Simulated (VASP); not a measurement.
# PtS2 (P-3m1) in VASP: relaxation of cell and atoms with r2SCAN+rVV10

Aim: the relaxation of cell and atoms of PtS2 with r2SCAN+rVV10.

Everything below comes from runs of VASP 6.6.1. Logs are shortened: lines on timing, memory, paths and dates and some standing lists are left out, and cuts for length are marked.

**1. The cell of the first run**

Symmetry: P-3m1, No. 164, trigonal system. The conventional cell has a = 3.571 Å, b = 3.571 Å, c = 4.779 Å, α = 90.00°, β = 90.00°, γ = 120.00°. Within 3.1 Å of Pt (site symmetry -3m) lie 6 S at 2.38 Å. S (site symmetry 3m) has 3 Pt at 2.38 Å and 6 S at 3.15 to 3.16 Å within 3.2 Å.

**2. Relaxation of cell and atoms, r2SCAN+rVV10**

POSCAR reads:

```
PtS2
1.0
    3.5714251506      0.0000000000      0.0000000000
   -1.7857125753      3.0929449081      0.0000000000
    0.0000000000      0.0000000000      4.7787256636
Pt S
1 2
Direct
    0.0000000000      0.0000000000      0.0000000000
    0.6666666667      0.3333333333      0.7496042618
    0.3333333333      0.6666666667      0.2503957382
```

INCAR.step1 reads:

```
SYSTEM = PtS2
PREC     = Accurate       ! precision mode
ENCUT    = 600            ! plane-wave cutoff, eV
ISMEAR   = -1             ! smearing method
SIGMA    = 0.03           ! smearing width, eV
LREAL    = .FALSE.        ! projectors in reciprocal space
LASPH    = .TRUE.         ! aspherical terms in the spheres
NELM     = 60             ! most SCF steps
GGA      = PE             ! functional
ALGO     = Normal         ! electronic algorithm
EDIFF    = 1E-4           ! SCF threshold, eV
LWAVE    = .TRUE.         ! write WAVECAR
LCHARG   = .FALSE.        ! write CHGCAR
```

INCAR.step2 reads:

```
SYSTEM = PtS2
PREC     = Accurate       ! precision mode
ENCUT    = 600            ! plane-wave cutoff, eV
EDIFF    = 1E-7           ! SCF threshold, eV
ISMEAR   = -1             ! smearing method
SIGMA    = 0.03           ! smearing width, eV
LREAL    = .FALSE.        ! projectors in reciprocal space
LASPH    = .TRUE.         ! aspherical terms in the spheres
NELM     = 60             ! most SCF steps
ALGO     = Normal         ! electronic algorithm
ISIF     = 3              ! what is computed and relaxed
LWAVE    = .FALSE.        ! write WAVECAR
LCHARG   = .FALSE.        ! write CHGCAR
METAGGA  = R2SCAN         ! meta-GGA
LMIXTAU  = .TRUE.       
LUSE_VDW = .TRUE.       
IVDW_NL  = 2            
BPARAM   = 11.95        
CPARAM   = 0.0093       
IBRION   = 2              ! ionic algorithm
NSW      = 100            ! ionic steps
EDIFFG   = -0.01          ! ionic threshold
ISTART   = 1
```

KPOINTS reads:

```
regular mesh
0
G
  12 12 6
  0 0 0
```

Potentials or basis: VASP PAW PBE potentials, release 64 (Pt, S).

Started as:

```sh
$ cat potpaw_PBE.64/Pt/POTCAR potpaw_PBE.64/S/POTCAR > POTCAR
$ cp INCAR.step1 INCAR
$ mpirun -np 1 vasp_std > vasp.out
$ cp INCAR.step2 INCAR
$ mpirun -np 1 vasp_std > vasp.out
```

OUTCAR:

```text
SYSTEM = PtS2
   PREC = Accurate
   ENCUT = 600
   EDIFF = 1E-7
   ISMEAR = -1
   LREAL = .FALSE.
   LASPH = .TRUE.
   NELM = 60
   ISIF = 3
   METAGGA = R2SCAN
   IVDW_NL = 2
   BPARAM = 11.95
   IBRION = 2
   NSW = 100
   EDIFFG = -0.01
   ISTART = 1

 ion  position               nearest neighbor table
   1  0.000  0.000  0.000-   2 2.38   3 2.38   3 2.38   2 2.38   2 2.38   3 2.38
   2  0.667  0.333  0.750-   1 2.38   1 2.38   1 2.38
   3  0.333  0.667  0.250-   1 2.38   1 2.38   1 2.38

  LATTYP: Found a hexagonal cell.
 ALAT       =     3.5714251506
 C/A-ratio  =     1.3380444674

  Lattice vectors:

 A1 = (   3.5714251506,   0.0000000000,   0.0000000000)
 A2 = (  -1.7857125753,   3.0929449081,   0.0000000000)
 A3 = (   0.0000000000,   0.0000000000,   4.7787256636)

Analysis of symmetry for initial positions (statically):
=====================================================================
 Subroutine PRICEL returns:
 Original cell was already a primitive cell.

 Routine SETGRP: Setting up the symmetry group for a
 hexagonal supercell.

 Subroutine GETGRP returns: Found 12 space group operations
 (whereof 12 operations were pure point group operations)
 out of a pool of 24 trial point group operations.

The static configuration has the point symmetry D_3d.

Analysis of symmetry for dynamics (positions and initial velocities):
=====================================================================
 Subroutine PRICEL returns:
 Original cell was already a primitive cell.

 Routine SETGRP: Setting up the symmetry group for a
 hexagonal supercell.

 Subroutine GETGRP returns: Found 12 space group operations
 (whereof 12 operations were pure point group operations)
 out of a pool of 24 trial point group operations.

The dynamic configuration has the point symmetry D_3d.

 Subroutine INISYM returns: Found 12 space group operations
 (whereof 12 operations are pure point group operations),
 and found     1 'primitive' translations

----------------------------------------------------------------------------------------

                                     Primitive cell

  volume of cell :      52.7869

  direct lattice vectors                    reciprocal lattice vectors
     3.571425151  0.000000000  0.000000000     0.280000268  0.161658230  0.000000000
    -1.785712575  3.092944908  0.000000000     0.000000000  0.323316460  0.000000000
     0.000000000  0.000000000  4.778725664     0.000000000  0.000000000  0.209260809

  length of vectors
     3.571425151  3.571425151  4.778725664     0.323316460  0.323316460  0.209260809

  position of ions in fractional coordinates (direct lattice)
     0.000000000  0.000000000  0.000000000
     0.666666667  0.333333333  0.749604262
     0.333333333  0.666666667  0.250395738

  ion indices of the primitive-cell ions
   primitive index   ion index
                 1           1
                 2           2
                 3           3

----------------------------------------------------------------------------------------

 KPOINTS: regular mesh

Automatic generation of k-mesh.
 Grid dimensions read from file:
 generate k-points for:   12   12    6

 Generating k-lattice:

  Cartesian coordinates                     Fractional coordinates (reciprocal lattice)
     0.023333356  0.013471519  0.000000000     0.083333333  0.000000000  0.000000000
     0.000000000  0.026943038  0.000000000     0.000000000  0.083333333  0.000000000
     0.000000000  0.000000000  0.034876802     0.000000000  0.000000000  0.166666667

  Length of vectors
     0.026943038  0.026943038  0.034876802

  Shift w.r.t. Gamma in fractional coordinates (k-lattice)
     0.000000000  0.000000000  0.000000000

 Subroutine IBZKPT returns following result:
 ===========================================

 Found    100 irreducible k-points:

 Following reciprocal coordinates:
            Coordinates               Weight
  0.000000  0.000000  0.000000      1.000000
  0.083333  0.000000  0.000000      6.000000
  0.166667  0.000000  0.000000      6.000000
  0.250000  0.000000  0.000000      6.000000
  0.333333  0.000000  0.000000      6.000000
  0.416667  0.000000  0.000000      6.000000
[... 16 lines left out ...]
  0.166667  0.000000  0.166667      6.000000
  0.000000  0.166667  0.166667      6.000000
 [... further k-points ...]
   k-points           NKPTS =    100   k-points in BZ     NKDIM =    100   number of bands    NBANDS=     15
   number of dos      NEDOS =    301   number of ions     NIONS =      3
   total plane-waves  NPLWV =  36000
   dimension x,y,z NGX =    30 NGY =   30 NGZ =   40
   dimension x,y,z NGXF=    60 NGYF=   60 NGZF=   80
   ions per type =               1   2
   NGX,Y,Z   is equivalent  to a cutoff of  13.96, 13.96, 13.92 a.u.
   NGXF,Y,Z  is equivalent  to a cutoff of  27.93, 27.93, 27.83 a.u.
 SYSTEM =  PtS2
   PREC   = accura    normal or accurate (medium, high low for compatibility)
   ISTART =      1    job   : 0-new  1-cont  2-samecut
   ICHARG =      0    charge: 1-file 2-atom 10-const
   ISPIN  =      1    spin polarized calculation?
   LNONCOLLINEAR =      F non collinear calculations
   LSORBIT =      F    spin-orbit coupling
   LASPH  =      T    aspherical Exc in radial PAW
   ENCUT  =  600.0 eV  44.10 Ry    6.64 a.u.   7.13  7.13  9.54*2*pi/ulx,y,z
   NELM   =     60;   NELMIN=  2; NELMDL=  0     # of ELM steps
   EDIFF  = 0.1E-06   stopping-criterion for ELM
   LREAL  =      F    real-space projection
   EDIFFG = -.1E-01   stopping-criterion for IOM
   NSW    =    100    number of steps for IOM
   IBRION =      2    ionic relax: 0-MD 1-quasi-New 2-CG
   NFREE  =      1    steps in history (QN), initial steepest desc. (CG)
   ISIF   =      3    stress and relaxation
   ISYM   =      2    0-nonsym 1-usesym 2-fastsym
   POTIM  = 0.5000    time-step for ionic-motion
   TEBEG  =    0.0;   TEEND  =   0.0 temperature during run
   PSTRESS=    0.0 pullay stress
   NELECT =      22.0000    total number of electrons
   NUPDOWN=      -1.0000    fix difference up-down
   EMIN   =  10.00;   EMAX   =-10.00  energy-range for DOS
   EFERMI =   0.00;   METHOD = LEGACY
   ISMEAR =    -1;   SIGMA  =   0.03  broadening in eV -4-tet -1-fermi 0-gaus
   EFERMI_NEDOS =   21; number of points for ismear=-14 and -15
   IALGO  =     38    algorithm
   IMIX   =      4    mixing-type and parameters
     AMIX     =   0.40;   BMIX     =  1.00
     AMIX_MAG =   1.60;   BMIX_MAG =  1.00
  volume/ion in A,a.u.               =      17.60       118.74
  Fermi-wavevector in a.u.,A,eV,Ry     =   1.222852  2.310855 20.345692  1.495366
  Thomas-Fermi vector in A             =   2.357984
   LORBIT       =      0    0 simple, 1 ext, 2 COOP (PROOUT), +10 PAW based schemes
   METAGGA = R2SCAN    functional components
   LHFCALC =     F    Hartree Fock is set to
   AEXX    =    0.0000 exact exchange contribution
   IVDW_NL    =     2    kernel type
   BPARAM     =11.9500
   IVDW    =     0    specifies the selected vdW correction
   LEPSILON=     F    determine dielectric tensor
   LRPA    =     F    only Hartree local field effects (RPA)
 conjugate gradient relaxation of ions
 non-spin polarized calculation
  energy-cutoff  :      600.00
  volume of cell :       52.79
 maximum number of plane-waves:      1797
 NGX is ok and might be reduce to    30

--------------------------------------- Ionic step        1  -------------------------------------------

 number of electron      22.0000002 magnetization

 Free energy of the ion-electron system (eV)
  ---------------------------------------------------
  ext. energy  EPLUGINS =         0.00000000
  ---------------------------------------------------
  free energy    TOTEN  =       -68.39548504 eV

  energy without entropy =      -68.39548257  energy(sigma->0) =      -68.39548380

------------------------ aborting loop because EDIFF is reached ----------------------------------------

  FORCE on cell =-STRESS in cart. coord.  units (eV):
  Direction    XX          YY          ZZ          XY          YZ          ZX
  --------------------------------------------------------------------------------------
  -------------------------------------------------------------------------------------
  Total        0.5663512      0.5663512      0.9490014     -0.0000000     -0.0000000     -0.0000000
  in kB       17.1897905     17.1897905     28.8039200     -0.0000000     -0.0000000     -0.0000000
  external PRESSURE =      21.0611670 kB  Pullay stress =       0.0000000 kB
[... 92 lines left out ...]
  FREE ENERGIE OF THE ION-ELECTRON SYSTEM (eV)
  ---------------------------------------------------
  free  energy   TOTEN  =       -68.4008582280 eV

  energy  without entropy=      -68.4008548818  energy(sigma->0) =      -68.40085655

[... ionic steps 4 to 8 ...]

--------------------------------------- Ionic step        9  -------------------------------------------

 number of electron      21.9999999 magnetization

------------------------ aborting loop because EDIFF is reached ----------------------------------------

  FORCE on cell =-STRESS in cart. coord.  units (eV):
  Direction    XX          YY          ZZ          XY          YZ          ZX
  --------------------------------------------------------------------------------------
  -------------------------------------------------------------------------------------
  Total       -0.1537208     -0.1537208     -0.0726577      0.0000000      0.0000000      0.0000000
  in kB       -4.3882616     -4.3882616     -2.0741570      0.0000000      0.0000000      0.0000000
  external PRESSURE =      -3.6168934 kB  Pullay stress =       0.0000000 kB
[... 59 lines left out ...]
  energy  without entropy=      -68.4165598440  energy(sigma->0) =      -68.41655985

--------------------------------------- Ionic step       11  -------------------------------------------

 number of electron      21.9999999 magnetization

 Free energy of the ion-electron system (eV)
  ---------------------------------------------------
  ext. energy  EPLUGINS =         0.00000000
  ---------------------------------------------------
  free energy    TOTEN  =       -68.41669461 eV

  energy without entropy =      -68.41669459  energy(sigma->0) =      -68.41669460

 E-fermi :   6.6376     XC(G=0): -11.2707

 val. band max:        6.2125029614   @ k =   0.0000   0.1667   0.1667
 cond. band min:       7.0548261051   @ k =   0.0000   0.2500   0.3333
 fundamental gap:      0.8423231437
 Fermi energy:         6.6376023048

 k-point     1 :       0.0000    0.0000    0.0000
  band No.  band energies     occupation
      1      -9.5632      2.00000
      2      -6.6449      2.00000
      3      -0.8462      2.00000
      4      -0.4921      2.00000
      5      -0.4921      2.00000
      6       2.3059      2.00000
      7       2.3059      2.00000
      8       4.1254      2.00000
      9       5.1291      2.00000
     10       5.1291      2.00000
     11       6.2105      2.00000
     12       8.4821      0.00000
     13       8.4821      0.00000
     14      11.3717      0.00000
     15      12.1709      0.00000
[... 397 lines left out ...]
 k-point    24 :       0.0000    0.1667    0.1667
  band No.  band energies     occupation
      1      -9.1383      2.00000
      2      -6.9405      2.00000
      3      -0.6345      2.00000
      4      -0.2871      2.00000
      5       0.1114      2.00000
      6       1.6644      2.00000
      7       2.0920      2.00000
      8       3.4159      2.00000
      9       4.7411      2.00000
     10       5.1867      2.00000
     11       6.2125      2.00000
     12       7.7656      0.00000
     13       8.1085      0.00000
     14      12.3145      0.00000
     15      13.1449      0.00000

 [... further k-points ...]

------------------------ aborting loop because EDIFF is reached ----------------------------------------

  FORCE on cell =-STRESS in cart. coord.  units (eV):
  Direction    XX          YY          ZZ          XY          YZ          ZX
  --------------------------------------------------------------------------------------
  -------------------------------------------------------------------------------------
  Total        0.0118976      0.0118976     -0.0011207      0.0000000     -0.0000000      0.0000000
  in kB        0.3402113      0.3402113     -0.0320459      0.0000000     -0.0000000      0.0000000
  external PRESSURE =       0.2161256 kB  Pullay stress =       0.0000000 kB
[... 18 lines left out ...]
  FREE ENERGIE OF THE ION-ELECTRON SYSTEM (eV)
  ---------------------------------------------------
  free  energy   TOTEN  =       -68.4166946068 eV

  energy  without entropy=      -68.4166945923  energy(sigma->0) =      -68.41669460

 reached required accuracy - stopping structural energy minimisation
```

Run time: 73 min. Hardware: 1 thread of Intel Xeon Platinum 8375C at 2.90GHz (Ice Lake), shared host; peak memory 0.41 GiB.

Results:

```yaml
Free_energy: -68.4167 eV
Relaxed_volume: 18.68 Å³/atom
Relaxed_cell: a = 3.555 Å, b = 3.555 Å, c = 5.120 Å, α = 90.00°, β = 90.00°, γ = 120.00°
Space_group_after_relaxing_to_0.1_Å: P-3m1 (No. 164)
Energy_gained_by_relaxing: 7.1 meV/atom
Ionic_steps: 11
Pressure_after_relaxing: 0.0 GPa
Largest_force_after_relaxing: 0.004 eV/Å
Band_gap_on_the_k_mesh: 0.84 eV (least direct gap 1.12 eV)
```

Forces in eV/Å, atoms in the order of the input:
```
Pt   0.000  0.000  0.000
S    0.000  0.000  0.004
S    0.000  0.000 -0.004
```

The path:
| step | energy change (eV) | largest force (eV/Å) | pressure (GPa) | volume (Å³) |
| --- | --- | --- | --- | --- |
| 1 | 0.0000 | 0.1436 | 2.11 | 52.79 |
| 2 | 0.0056 | 0.3598 | -3.10 | 54.57 |
| 3 | -0.0054 | 0.0693 | -0.12 | 53.51 |
| 4 | -0.0086 | 0.0942 | -0.03 | 53.66 |
| 5 | -0.0129 | 0.1682 | 0.27 | 54.08 |
| 6 | -0.0161 | 0.1243 | 0.20 | 54.47 |
| 7 | -0.0207 | 0.0009 | 0.10 | 55.54 |
| 8 | -0.0209 | 0.0310 | 0.08 | 55.82 |
| 9 | -0.0210 | 0.0292 | -0.36 | 56.12 |
| 10 | -0.0211 | 0.0076 | -0.20 | 56.01 |
| 11 | -0.0212 | 0.0041 | 0.02 | 56.03 |

Final structure:
```
Pt S
1.0
     3.55491    0.00000    0.00000
    -1.77746    3.07864    0.00000
     0.00000    0.00000    5.11956
Pt S
1 2
Direct
  0.00000 0.00000 0.00000
  0.66667 0.33333 0.76058
  0.33333 0.66667 0.23942
```

Levels at points of the mesh, in eV from the valence-band top:
| k point | band 8 | band 9 | band 10 | band 11 | band 12 | band 13 | band 14 | band 15 |
| --- | --- | --- | --- | --- | --- | --- | --- | --- |
| (0.00, 0.00, 0.00) | -2.09 | -1.08 | -1.08 | 0.00 | 2.27 | 2.27 | 5.16 | 5.96 |
| (0.50, 0.00, 0.00) | -3.22 | -3.22 | -3.09 | -2.49 | 1.70 | 2.74 | 5.77 | 6.93 |
| (0.00, 0.00, 0.50) | -2.66 | -1.32 | -1.32 | -1.12 | 2.81 | 2.81 | 6.00 | 7.59 |
| (0.50, 0.00, 0.50) | -3.23 | -2.81 | -2.81 | -1.46 | 1.89 | 2.40 | 5.45 | 5.84 |

Caveat: the PAW data sets were made with another functional, which shifts forces and pressure a little; spin-orbit coupling is left out, which moves the levels of the heavy elements. A k mesh can miss the band edges.
